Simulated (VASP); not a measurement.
# Cl (P6_3/mmc) in VASP: relaxation of cell and atoms with PBE

Aim: the relaxation of cell and atoms of Cl with PBE.

Program: VASP 6.6.1. These are calculated values, not measurements. Logs are shortened: lines on timing, memory, paths and dates and some standing lists are left out, and cuts for length are marked.

### Step 1. The cell of the first run

Symmetry: P6_3/mmc, No. 194, hexagonal system. Conventional cell: a = 2.512 Å, b = 2.512 Å, c = 4.070 Å, α = 90.00°, β = 90.00°, γ = 120.00°. Within 3.3 Å of Cl (site symmetry -6m2) lie 12 Cl at 2.50 to 2.51 Å.

### Step 2. Relaxation of cell and atoms, PBE

Contents of INCAR:

```
SYSTEM = Cl
PREC = Accurate
ENCUT = 600
EDIFF = 1E-6
ISMEAR = -1
SIGMA = 0.03
LREAL = .False.
LASPH = .True.
NELM = 80
ALGO = Normal
ISIF = 3
LWAVE = .False.
LCHARG = .False.
GGA = PE
IBRION = 2
NSW = 100
EDIFFG = -0.005
```

Contents of KPOINTS:

```
Automatic mesh
0
Gamma
  19 19 10
  0 0 0
```

Contents of POSCAR:

```
Cl
1.0
    2.5123336524      0.0000000000      0.0000000000
   -1.2561668262      2.1757447658      0.0000000000
    0.0000000000      0.0000000000      4.0699805169
Cl
2
Direct
    0.3333333333      0.6666666667      0.2500000000
    0.6666666667      0.3333333333      0.7500000000
```

Potentials or basis: VASP PAW PBE potentials, release 64 (Cl).

On the command line:

```sh
> cat potpaw_PBE.64/Cl/POTCAR > POTCAR
> mpirun -np 1 vasp_std > vasp.out
```

OUTCAR:

```text
SYSTEM = Cl
   PREC = Accurate
   ENCUT = 600
   EDIFF = 1E-6
   ISMEAR = -1
   LREAL = .False.
   LASPH = .True.
   NELM = 80
   ISIF = 3
   GGA = PE
   IBRION = 2
   NSW = 100
   EDIFFG = -0.005

 ion  position               nearest neighbor table
   1  0.333  0.667  0.250-   2 2.50   2 2.50   2 2.50   2 2.50   2 2.50   2 2.50
   2  0.667  0.333  0.750-   1 2.50   1 2.50   1 2.50   1 2.50   1 2.50   1 2.50

  LATTYP: Found a hexagonal cell.
 ALAT       =     2.5123336524
 C/A-ratio  =     1.6200000000

  Lattice vectors:

 A1 = (   2.5123336524,   0.0000000000,   0.0000000000)
 A2 = (  -1.2561668262,   2.1757447658,   0.0000000000)
 A3 = (   0.0000000000,   0.0000000000,   4.0699805169)

Analysis of symmetry for initial positions (statically):
=====================================================================
 Subroutine PRICEL returns:
 Original cell was already a primitive cell.

 Routine SETGRP: Setting up the symmetry group for a
 hexagonal supercell.

 Subroutine GETGRP returns: Found 24 space group operations
 (whereof 12 operations were pure point group operations)
 out of a pool of 24 trial point group operations.

The static configuration has the point symmetry D_3d.
 The point group associated with its full space group is D_6h.

Analysis of symmetry for dynamics (positions and initial velocities):
=====================================================================
 Subroutine PRICEL returns:
 Original cell was already a primitive cell.

 Routine SETGRP: Setting up the symmetry group for a
 hexagonal supercell.

 Subroutine GETGRP returns: Found 24 space group operations
 (whereof 12 operations were pure point group operations)
 out of a pool of 24 trial point group operations.

The dynamic configuration has the point symmetry D_3d.
 The point group associated with its full space group is D_6h.

 Subroutine INISYM returns: Found 24 space group operations
 (whereof 12 operations are pure point group operations),
 and found     1 'primitive' translations

----------------------------------------------------------------------------------------

                                     Primitive cell

  volume of cell :      22.2473

  direct lattice vectors                    reciprocal lattice vectors
     2.512333652  0.000000000  0.000000000     0.398036303  0.229806367  0.000000000
    -1.256166826  2.175744766  0.000000000     0.000000000  0.459612734  0.000000000
     0.000000000  0.000000000  4.069980517     0.000000000  0.000000000  0.245701422

  length of vectors
     2.512333652  2.512333652  4.069980517     0.459612734  0.459612734  0.245701422

  position of ions in fractional coordinates (direct lattice)
     0.333333333  0.666666667  0.250000000
     0.666666667  0.333333333  0.750000000

  ion indices of the primitive-cell ions
   primitive index   ion index
                 1           1
                 2           2

----------------------------------------------------------------------------------------

 KPOINTS: Automatic mesh

Automatic generation of k-mesh.
 Grid dimensions read from file:
 generate k-points for:   19   19   10

 Generating k-lattice:

  Cartesian coordinates                     Fractional coordinates (reciprocal lattice)
     0.020949279  0.012095072  0.000000000     0.052631579  0.000000000  0.000000000
     0.000000000  0.024190144  0.000000000     0.000000000  0.052631579  0.000000000
     0.000000000  0.000000000  0.024570142     0.000000000  0.000000000  0.100000000

  Length of vectors
     0.024190144  0.024190144  0.024570142

  Shift w.r.t. Gamma in fractional coordinates (k-lattice)
     0.000000000  0.000000000  0.000000000

 Subroutine IBZKPT returns following result:
 ===========================================

 Found    240 irreducible k-points:

 Following reciprocal coordinates:
            Coordinates               Weight
  0.000000  0.000000  0.000000      1.000000
  0.052632  0.000000  0.000000      6.000000
  0.105263  0.000000  0.000000      6.000000
  0.157895  0.000000  0.000000      6.000000
  0.210526  0.000000  0.000000      6.000000
  0.263158  0.000000  0.000000      6.000000
[... 16 lines left out ...]
  0.263158  0.105263  0.000000     12.000000
  0.315789  0.105263  0.000000     12.000000
 [... further k-points ...]
   k-points           NKPTS =    240   k-points in BZ     NKDIM =    240   number of bands    NBANDS=     11
   number of dos      NEDOS =    301   number of ions     NIONS =      2
   total plane-waves  NPLWV =  14400
   dimension x,y,z NGX =    20 NGY =   20 NGZ =   36
   dimension x,y,z NGXF=    40 NGYF=   40 NGZF=   72
   ions per type =               2
   NGX,Y,Z   is equivalent  to a cutoff of  13.23, 13.23, 14.70 a.u.
   NGXF,Y,Z  is equivalent  to a cutoff of  26.47, 26.47, 29.41 a.u.
 SYSTEM =  Cl
   PREC   = accura    normal or accurate (medium, high low for compatibility)
   ISTART =      0    job   : 0-new  1-cont  2-samecut
   ICHARG =      2    charge: 1-file 2-atom 10-const
   ISPIN  =      1    spin polarized calculation?
   LNONCOLLINEAR =      F non collinear calculations
   LSORBIT =      F    spin-orbit coupling
   LASPH  =      T    aspherical Exc in radial PAW
   ENCUT  =  600.0 eV  44.10 Ry    6.64 a.u.   5.02  5.02  8.13*2*pi/ulx,y,z
   NELM   =     80;   NELMIN=  2; NELMDL= -5     # of ELM steps
   EDIFF  = 0.1E-05   stopping-criterion for ELM
   LREAL  =      F    real-space projection
   EDIFFG = -.5E-02   stopping-criterion for IOM
   NSW    =    100    number of steps for IOM
   IBRION =      2    ionic relax: 0-MD 1-quasi-New 2-CG
   NFREE  =      1    steps in history (QN), initial steepest desc. (CG)
   ISIF   =      3    stress and relaxation
   ISYM   =      2    0-nonsym 1-usesym 2-fastsym
   POTIM  = 0.5000    time-step for ionic-motion
   TEBEG  =    0.0;   TEEND  =   0.0 temperature during run
   PSTRESS=    0.0 pullay stress
   NELECT =      14.0000    total number of electrons
   NUPDOWN=      -1.0000    fix difference up-down
   EMIN   =  10.00;   EMAX   =-10.00  energy-range for DOS
   EFERMI =   0.00;   METHOD = LEGACY
   ISMEAR =    -1;   SIGMA  =   0.03  broadening in eV -4-tet -1-fermi 0-gaus
   EFERMI_NEDOS =   21; number of points for ismear=-14 and -15
   IALGO  =     38    algorithm
   IMIX   =      4    mixing-type and parameters
     AMIX     =   0.40;   BMIX     =  1.00
     AMIX_MAG =   1.60;   BMIX_MAG =  1.00
  volume/ion in A,a.u.               =      11.12        75.07
  Fermi-wavevector in a.u.,A,eV,Ry     =   1.402894  2.651086 26.777799  1.968113
  Thomas-Fermi vector in A             =   2.525611
   LORBIT       =      0    0 simple, 1 ext, 2 COOP (PROOUT), +10 PAW based schemes
   GGA     = PE    functional components
   LHFCALC =     F    Hartree Fock is set to
   AEXX    =    0.0000 exact exchange contribution
   IVDW    =     0    specifies the selected vdW correction
   LEPSILON=     F    determine dielectric tensor
   LRPA    =     F    only Hartree local field effects (RPA)
 conjugate gradient relaxation of ions
 non-spin polarized calculation
  energy-cutoff  :      600.00
  volume of cell :       22.25
 maximum number of plane-waves:       768
 NGX is ok and might be reduce to    20

--------------------------------------- Ionic step        1  -------------------------------------------

 number of electron      14.0000002 magnetization

 Free energy of the ion-electron system (eV)
  ---------------------------------------------------
  ext. energy  EPLUGINS =         0.00000000
  ---------------------------------------------------
  free energy    TOTEN  =         1.63334595 eV

  energy without entropy =        1.63827342  energy(sigma->0) =        1.63580969

 E-fermi :  12.0388     XC(G=0): -12.9584

 val. band max:       12.0387259856   @ k =   0.3158   0.1053   0.0000
 cond. band min:      12.0454794711   @ k =   0.4737   0.0526   0.2000
 fundamental gap:      0.0067534855
 Fermi energy:        12.0387648419

 k-point     1 :       0.0000    0.0000    0.0000
  band No.  band energies     occupation
      1     -10.1951      2.00000
      2      -4.6009      2.00000
      3       0.9514      2.00000
      4      12.7023      0.00000
      5      12.7023      0.00000
      6      14.4028      0.00000
      7      14.4028      0.00000
      8      14.7024      0.00000
      9      22.1210      0.00000
     10      25.1773      0.00000
     11      25.1864      0.00000
[... 768 lines left out ...]
  FREE ENERGIE OF THE ION-ELECTRON SYSTEM (eV)
  ---------------------------------------------------
  free  energy   TOTEN  =        -1.7535241795 eV

  energy  without entropy=       -1.7385637203  energy(sigma->0) =       -1.74604395

[... ionic steps 4 to 29 ...]

--------------------------------------- Ionic step       30  -------------------------------------------

 number of electron      13.9999999 magnetization

------------------------ aborting loop because EDIFF is reached ----------------------------------------

  FORCE on cell =-STRESS in cart. coord.  units (eV):
  Direction    XX          YY          ZZ          XY          YZ          ZX
  --------------------------------------------------------------------------------------
  -------------------------------------------------------------------------------------
  Total        0.0035288      0.0035288      0.0148662      0.0000000      0.0000000     -0.0000000
  in kB        0.1258329      0.1258329      0.5301119      0.0000000      0.0000000     -0.0000000
  external PRESSURE =       0.2605926 kB  Pullay stress =       0.0000000 kB
[... 57 lines left out ...]
  energy  without entropy=       -2.1632790818  energy(sigma->0) =       -2.16787807

--------------------------------------- Ionic step       32  -------------------------------------------

 number of electron      14.0000000 magnetization

 Free energy of the ion-electron system (eV)
  ---------------------------------------------------
  ext. energy  EPLUGINS =         0.00000000
  ---------------------------------------------------
  free energy    TOTEN  =        -2.17248478 eV

  energy without entropy =       -2.16327403  energy(sigma->0) =       -2.16787941

 E-fermi :   1.5872     XC(G=0):  -9.1586

 val. band max:        1.5863467087   @ k =   0.3158   0.0000   0.5000
 cond. band min:       1.5914442860   @ k =   0.1579   0.0526   0.0000
 fundamental gap:      0.0050975773
 Fermi energy:         1.5872498199

 k-point     1 :       0.0000    0.0000    0.0000
  band No.  band energies     occupation
      1     -14.1030      2.00000
      2     -11.1580      2.00000
      3      -2.4248      2.00000
      4      -0.4673      2.00000
      5      -0.4673      2.00000
      6       1.3883      1.99737
      7       1.3883      1.99737
      8       2.4224      0.00000
      9       9.1842      0.00000
     10      10.0877      0.00000
     11      13.6948      0.00000
[... 351 lines left out ...]
  FREE ENERGIE OF THE ION-ELECTRON SYSTEM (eV)
  ---------------------------------------------------
  free  energy   TOTEN  =        -2.1724847845 eV

  energy  without entropy=       -2.1632740312  energy(sigma->0) =       -2.16787941

 reached required accuracy - stopping structural energy minimisation
```

It took 10 min on 1 thread of Intel Xeon Platinum 8488C (Sapphire Rapids), shared host; peak memory 0.2 GiB.

Results:

* Free energy: -2.1725 eV
* Relaxed volume: 22.46 Å³/atom
* Relaxed cell: a = 3.623 Å, b = 3.623 Å, c = 3.952 Å, α = 90.00°, β = 90.00°, γ = 120.00°
* Space group after relaxing (to 0.1 Å): P6_3/mmc (No. 194)
* Energy gained by relaxing: 1902.9 meV/atom
* Ionic steps: 32
* Pressure after relaxing: 0.0 GPa
* Band gap on the k mesh: zero (bands 7 and 8 overlap by 1.88 eV)

Step by step:
```tsv
step	energy change (eV)	largest force (eV/Å)	pressure (GPa)	volume (Å³)
1	0.0000	0.0000	97.14	22.25
2	-3.2927	0.0000	-3.35	51.79
3	-3.3869	0.0000	2.42	40.10
4	-3.4039	0.0000	-0.73	44.06
5	-3.4065	0.0000	-0.09	43.05
6	-3.4063	0.0000	0.28	42.54
7	-3.4065	0.0000	0.26	42.54
8	-3.4079	0.0000	0.25	42.55
9	-3.4139	0.0000	0.22	42.55
10	-3.4373	0.0000	0.17	42.55
11	-3.5152	0.0000	0.10	42.48
12	-3.6926	0.0000	0.76	42.06
13	-3.6679	0.0000	7.15	39.98
14	-3.7664	0.0000	3.61	41.07
15	-3.7682	0.0000	3.39	41.14
16	-3.7684	0.0000	3.39	41.14
17	-3.7690	0.0000	3.39	41.17
18	-3.7700	0.0000	3.39	41.23
19	-3.7714	0.0000	3.40	41.34
20	-3.7724	0.0000	3.41	41.55
21	-3.7744	0.0000	3.29	41.65
22	-3.7798	0.0000	2.95	41.93
23	-3.7891	0.0000	2.30	42.51
24	-3.8014	0.0000	1.14	43.67
25	-3.8030	0.0000	-0.81	46.07
26	-3.8058	0.0000	-0.03	45.03
27	-3.8058	0.0000	0.03	44.96
28	-3.8058	0.0000	0.01	44.96
29	-3.8058	0.0000	0.03	44.95
30	-3.8058	0.0000	0.03	44.93
31	-3.8058	0.0000	0.02	44.90
32	-3.8058	0.0000	0.02	44.92
```

Final structure:
```
Cl
1.0
     3.62277    0.00000    0.00000
    -1.81138    3.13741    0.00000
     0.00000    0.00000    3.95215
Cl
2
Direct
  0.33333 0.66667 0.25000
  0.66667 0.33333 0.75000
```

Caveat: the volume moved by over 15 % at a fixed basis, so the end points are rough.
